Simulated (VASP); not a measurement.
# ZrTa2N4 (C2/m) in VASP: single point with PBE

Aim: the single point of ZrTa2N4 with PBE.

All numbers are computed with VASP 6.6.1; they aren't measurements. Logs are shortened: lines on timing, memory, paths and dates and some standing lists are left out, and cuts for length are marked.

## 1. The cell of the first run

The typed cell holds 7 atoms: a = 5.265 Å, b = 5.265 Å, c = 3.191 Å, α = 90.04°, β = 90.04°, γ = 108.56°.

The cell was generated, and may not be a known phase.

## 2. Single point, PBE

Input file INCAR:

```
PREC     = Accurate       # precision mode
ENCUT    = 600            # plane-wave cutoff, eV
EDIFF    = 1E-6           # SCF threshold, eV
ISMEAR   = 0              # smearing method
SIGMA    = 0.15           # smearing width, eV
LREAL    = F              # projectors in reciprocal space
LASPH    = T              # aspherical terms in the spheres
NELM     = 120            # most SCF steps
ALGO     = Normal         # electronic algorithm
ISIF     = 2              # what is computed and relaxed
LWAVE    = F              # write WAVECAR
LCHARG   = F              # write CHGCAR
GGA      = PE             # functional
NBANDS   = 36             # bands
GGA_COMPAT= F
```

Input file KPOINTS:

```
Automatic mesh
0
Gamma
  3 3 4
```

Input file POSCAR:

```
ZrTa2N4
1.0
    3.0701603564     -4.2741698003      0.1434492725
    3.0701603564      4.2741698003      0.1434492725
   -0.1522977942      0.0000000000      3.1873095218
Zr Ta N
1 2 4
Direct
    0.0000000000      0.0000000000      0.0000000000
    0.0000000000      0.5000000000      0.5000000000
    0.5000000000      0.0000000000      0.5000000000
    0.2398522724      0.2398522724      0.5002979272
    0.2568384832      0.7431615168      0.0000000000
    0.7601477276      0.7601477276      0.4997020728
    0.7431615168      0.2568384832      0.0000000000
```

Potentials or basis: VASP PAW PBE potentials, release 64 (Zr_sv, Ta_pv, N).

On the command line:

```console
$ cat potpaw_PBE.64/Zr_sv/POTCAR potpaw_PBE.64/Ta_pv/POTCAR potpaw_PBE.64/N/POTCAR > POTCAR
$ mpirun -np 1 vasp_std > vasp.out
```

OUTCAR:

```text
PREC = Accurate
   ENCUT = 600
   EDIFF = 1E-6
   ISMEAR = 0
   LREAL = F
   LASPH = T
   NELM = 120
   ISIF = 2
   GGA = PE

 ion  position               nearest neighbor table
   1  0.000  0.000  0.000-   4 2.17   6 2.17   6 2.17   4 2.17   7 2.20   5 2.20   3 3.08   2 3.08
                             2 3.08   3 3.08   2 3.08   3 3.08   3 3.08   2 3.08
   2  0.000  0.500  0.500-   4 2.14   6 2.14   5 2.21   7 2.21   5 2.22   7 2.22   3 3.07   3 3.07
                             1 3.08   1 3.08   1 3.08   1 3.08
   3  0.500  0.000  0.500-   4 2.14   6 2.14   7 2.21   5 2.21   5 2.22   7 2.22   2 3.07   2 3.07
                             1 3.08   1 3.08   1 3.08   1 3.08
   4  0.240  0.240  0.500-   2 2.14   3 2.14   1 2.17   1 2.17
   5  0.257  0.743  0.000-   1 2.20   3 2.21   2 2.21   2 2.22   3 2.22
   6  0.760  0.760  0.500-   2 2.14   3 2.14   1 2.17   1 2.17
   7  0.743  0.257  0.000-   1 2.20   2 2.21   3 2.21   2 2.22   3 2.22

  LATTYP: Found a base centered monoclinic cell.
 ALAT       =     6.1470195405
 B/A-ratio  =     1.3906478651
 C/A-ratio  =     0.5191045864
 COS(beta)  =    -0.0010564894

  Lattice vectors:

 A1 = (   3.0701603564,  -4.2741698003,   0.1434492725)
 A2 = (   3.0701603564,   4.2741698003,   0.1434492725)
 A3 = (  -0.1522977942,   0.0000000000,   3.1873095218)

Analysis of symmetry for initial positions (statically):
=====================================================================
 Subroutine PRICEL returns:
 Original cell was already a primitive cell.

 Routine SETGRP: Setting up the symmetry group for a
 base centered monoclinic supercell.

 Subroutine GETGRP returns: Found  4 space group operations
 (whereof  4 operations were pure point group operations)
 out of a pool of  4 trial point group operations.

The static configuration has the point symmetry C_2h.

Analysis of symmetry for dynamics (positions and initial velocities):
=====================================================================
 Subroutine PRICEL returns:
 Original cell was already a primitive cell.

 Routine SETGRP: Setting up the symmetry group for a
 base centered monoclinic supercell.

 Subroutine GETGRP returns: Found  4 space group operations
 (whereof  4 operations were pure point group operations)
 out of a pool of  4 trial point group operations.

The dynamic configuration has the point symmetry C_2h.

 Subroutine INISYM returns: Found  4 space group operations
 (whereof  4 operations are pure point group operations),
 and found     1 'primitive' translations

----------------------------------------------------------------------------------------

                                     Primitive cell

  volume of cell :      83.8370

  direct lattice vectors                    reciprocal lattice vectors
     3.070160356 -4.274169800  0.143449273     0.162495160 -0.116981782  0.007764434
     3.070160356  4.274169800  0.143449273     0.162495160  0.116981782  0.007764434
    -0.152297794  0.000000000  3.187309522    -0.014626639  0.000000000  0.313045341

  length of vectors
     5.264502806  5.264502806  3.190946036     0.200373902  0.200373902  0.313386860

  position of ions in fractional coordinates (direct lattice)
     0.000000000  0.000000000  0.000000000
     0.000000000  0.500000000  0.500000000
     0.500000000  0.000000000  0.500000000
     0.239852272  0.239852272  0.500297927
     0.256838483  0.743161517  0.000000000
     0.760147728  0.760147728  0.499702073
     0.743161517  0.256838483  0.000000000

  ion indices of the primitive-cell ions
   primitive index   ion index
                 1           1
                 2           2
                 3           3
                 4           4
                 5           5
                 6           6
                 7           7

----------------------------------------------------------------------------------------

 KPOINTS: Automatic mesh

Automatic generation of k-mesh.
 Grid dimensions read from file:
 generate k-points for:    3    3    4

 Generating k-lattice:

  Cartesian coordinates                     Fractional coordinates (reciprocal lattice)
     0.054165053 -0.038993927  0.002588145     0.333333333  0.000000000 -0.000000000
     0.054165053  0.038993927  0.002588145     0.000000000  0.333333333 -0.000000000
    -0.003656660  0.000000000  0.078261335     0.000000000  0.000000000  0.250000000

  Length of vectors
     0.066791301  0.066791301  0.078346715

  Shift w.r.t. Gamma in fractional coordinates (k-lattice)
     0.000000000  0.000000000  0.000000000

 Subroutine IBZKPT returns following result:
 ===========================================

 Found     14 irreducible k-points:

 Following reciprocal coordinates:
            Coordinates               Weight
  0.000000  0.000000  0.000000      1.000000
  0.333333  0.000000  0.000000      4.000000
  0.333333  0.333333  0.000000      2.000000
 -0.333333  0.333333  0.000000      2.000000
 -0.000000 -0.000000  0.250000      2.000000
  0.333333  0.000000  0.250000      4.000000
 -0.333333 -0.000000  0.250000      4.000000
  0.333333  0.333333  0.250000      2.000000
 -0.333333  0.333333  0.250000      4.000000
 -0.333333 -0.333333  0.250000      2.000000
 -0.000000 -0.000000  0.500000      1.000000
  0.333333  0.000000  0.500000      4.000000
  0.333333  0.333333  0.500000      2.000000
 -0.333333  0.333333  0.500000      2.000000
   k-points           NKPTS =     14   k-points in BZ     NKDIM =     14   number of bands    NBANDS=     36
   number of dos      NEDOS =    301   number of ions     NIONS =      7
   total plane-waves  NPLWV =  49392
   dimension x,y,z NGX =    42 NGY =   42 NGZ =   28
   dimension x,y,z NGXF=    84 NGYF=   84 NGZF=   56
   ions per type =               1   2   4
   NGX,Y,Z   is equivalent  to a cutoff of  13.26, 13.26, 14.59 a.u.
   NGXF,Y,Z  is equivalent  to a cutoff of  26.53, 26.53, 29.18 a.u.
 SYSTEM =  unknown system
   PREC   = accura    normal or accurate (medium, high low for compatibility)
   ISTART =      0    job   : 0-new  1-cont  2-samecut
   ICHARG =      2    charge: 1-file 2-atom 10-const
   ISPIN  =      1    spin polarized calculation?
   LNONCOLLINEAR =      F non collinear calculations
   LSORBIT =      F    spin-orbit coupling
   LASPH  =      T    aspherical Exc in radial PAW
   ENCUT  =  600.0 eV  44.10 Ry    6.64 a.u.  10.51 10.51  6.37*2*pi/ulx,y,z
   NELM   =    120;   NELMIN=  2; NELMDL= -5     # of ELM steps
   EDIFF  = 0.1E-05   stopping-criterion for ELM
   LREAL  =      F    real-space projection
   EDIFFG = 0.1E-04   stopping-criterion for IOM
   NSW    =      0    number of steps for IOM
   IBRION =     -1    ionic relax: 0-MD 1-quasi-New 2-CG
   NFREE  =      0    steps in history (QN), initial steepest desc. (CG)
   ISIF   =      2    stress and relaxation
   ISYM   =      2    0-nonsym 1-usesym 2-fastsym
   POTIM  = 0.5000    time-step for ionic-motion
   TEBEG  =    0.0;   TEEND  =   0.0 temperature during run
   PSTRESS=    0.0 pullay stress
   NELECT =      54.0000    total number of electrons
   NUPDOWN=      -1.0000    fix difference up-down
   EMIN   =  10.00;   EMAX   =-10.00  energy-range for DOS
   EFERMI =   0.00;   METHOD = LEGACY
   ISMEAR =     0;   SIGMA  =   0.15  broadening in eV -4-tet -1-fermi 0-gaus
   EFERMI_NEDOS =   21; number of points for ismear=-14 and -15
   IALGO  =     38    algorithm
   IMIX   =      4    mixing-type and parameters
     AMIX     =   0.40;   BMIX     =  1.00
     AMIX_MAG =   1.60;   BMIX_MAG =  1.00
  volume/ion in A,a.u.               =      11.98        80.82
  Fermi-wavevector in a.u.,A,eV,Ry     =   1.413820  2.671733 27.196521  1.998888
  Thomas-Fermi vector in A             =   2.535426
   LORBIT       =      0    0 simple, 1 ext, 2 COOP (PROOUT), +10 PAW based schemes
   GGA     = PE    functional components
   LHFCALC =     F    Hartree Fock is set to
   AEXX    =    0.0000 exact exchange contribution
   IVDW    =     0    specifies the selected vdW correction
   LEPSILON=     F    determine dielectric tensor
   LRPA    =     F    only Hartree local field effects (RPA)
 non-spin polarized calculation
 Gauss-broadening in eV      SIGMA  =   0.15
  energy-cutoff  :      600.00
  volume of cell :       83.84
 maximum number of plane-waves:      2817
 NGX is ok and might be reduce to    42

 number of electron      53.9999996 magnetization

 Free energy of the ion-electron system (eV)
  ---------------------------------------------------
  ext. energy  EPLUGINS =         0.00000000
  ---------------------------------------------------
  free energy    TOTEN  =       -73.01590854 eV

  energy without entropy =      -72.98942915  energy(sigma->0) =      -73.00266885

 E-fermi :   7.5130     XC(G=0): -12.0677

 val. band max:        7.2538836072   @ k =   0.0000   0.0000   0.0000
 cond. band min:       7.5471429171   @ k =  -0.3333  -0.0000   0.2500
 fundamental gap:      0.2932593099
 Fermi energy:         7.5130052442

 k-point     1 :       0.0000    0.0000    0.0000
  band No.  band energies     occupation
      1     -41.2894      2.00000
      2     -28.7411      2.00000
      3     -28.3388      2.00000
      4     -28.2543      2.00000
      5     -28.2542      2.00000
      6     -28.1909      2.00000
[... 28 lines left out ...]
     35      10.7386      0.00000
     36      12.1755      0.00000

 k-point     2 :       0.3333    0.0000    0.0000
  band No.  band energies     occupation
      1     -41.2901      2.00000
      2     -28.6276      2.00000
      3     -28.4150      2.00000
      4     -28.2423      2.00000
      5     -28.2383      2.00000
      6     -28.2076      2.00000
[... 28 lines left out ...]
     35      11.6080      0.00000
     36      11.8149      0.00000
[... 427 lines left out ...]
     35      11.9302      0.00000
     36      11.9383      0.00000

 k-point    14 :      -0.3333    0.3333    0.5000
  band No.  band energies     occupation
      1     -41.2258      2.00000
      2     -28.6679      2.00000
      3     -28.6032      2.00000
      4     -28.5080      2.00000
      5     -28.2852      2.00000
      6     -28.2407      2.00000
[... 28 lines left out ...]
     35      11.9974      0.00000
     36      12.1345      0.00000

------------------------ aborting loop because EDIFF is reached ----------------------------------------

  FORCE on cell =-STRESS in cart. coord.  units (eV):
  Direction    XX          YY          ZZ          XY          YZ          ZX
  --------------------------------------------------------------------------------------
  -------------------------------------------------------------------------------------
  Total        0.0521257      0.1041190      0.0043161      0.0000000      0.0000000      0.0958045
  in kB        0.9961553      1.9897803      0.0824828      0.0000000      0.0000000      1.8308839
  external PRESSURE =       1.0228061 kB  Pullay stress =       0.0000000 kB

 VOLUME and BASIS-vectors are now :
 -----------------------------------------------------------------------------
  energy-cutoff  :      600.00
  volume of cell :       83.84
      direct lattice vectors                 reciprocal lattice vectors
     3.070160356 -4.274169800  0.143449273     0.162495160 -0.116981782  0.007764434
     3.070160356  4.274169800  0.143449273     0.162495160  0.116981782  0.007764434
    -0.152297794  0.000000000  3.187309522    -0.014626639  0.000000000  0.313045341

 POSITION                                       TOTAL-FORCE (eV/Angst)
 -----------------------------------------------------------------------------------
      0.00000      0.00000      0.00000         0.000000      0.000000     -0.000000
      1.45893      2.13708      1.66538         0.000000     -0.000000     -0.000000
      1.45893     -2.13708      1.66538         0.000000     -0.000000     -0.000000
      1.39658      0.00000      1.66342         0.014897      0.000000      0.001279
      3.07016      2.07863      0.14345         0.000000     -0.011888      0.000000
      4.59145      0.00000      1.81079        -0.014897      0.000000     -0.001279
      3.07016     -2.07863      0.14345         0.000000      0.011888      0.000000
 -----------------------------------------------------------------------------------
    total drift:                                0.000000     -0.000000      0.000000

  FREE ENERGIE OF THE ION-ELECTRON SYSTEM (eV)
  ---------------------------------------------------
  free  energy   TOTEN  =       -73.0159085369 eV

  energy  without entropy=      -72.9894291545  energy(sigma->0) =      -73.00266885
```

It took 70 s on 1 thread of Intel Xeon (Emerald Rapids), shared host; peak memory 0.24 GiB.

Results:

```
Free energy            : -73.0159 eV
Pressure               : 0.1 GPa
Largest force          : 0.015 eV/Å
Band gap on the k mesh : zero (bands 27 and 28 overlap by 2.46 eV)
```

Forces on the atoms (eV/Å):
```
Zr   0.000  0.000  0.000
Ta   0.000  0.000  0.000
Ta   0.000  0.000  0.000
N    0.015  0.000  0.001
N    0.000 -0.012  0.000
N   -0.015  0.000 -0.001
N    0.000  0.012  0.000
```

Levels at points of the mesh, in eV from the Fermi level:
| k point | band 24 | band 25 | band 26 | band 27 | band 28 | band 29 | band 30 | band 31 |
| --- | --- | --- | --- | --- | --- | --- | --- | --- |
| (0.00, 0.00, 0.00) | -2.98 | -1.70 | -1.36 | -1.20 | -0.26 | 0.50 | 1.44 | 1.79 |
| (0.00, 0.00, 0.50) | -3.61 | -3.36 | -2.50 | 1.44 | 1.58 | 1.85 | 1.96 | 2.12 |

Caveat: the k points lie up to 0.49 Å⁻¹ apart, too coarse for converged energies and pressures of a metal; spin-orbit coupling is left out, which moves the levels of the heavy elements.

The gap in the log of VASP goes by the Fermi energy; the results here count the filled bands.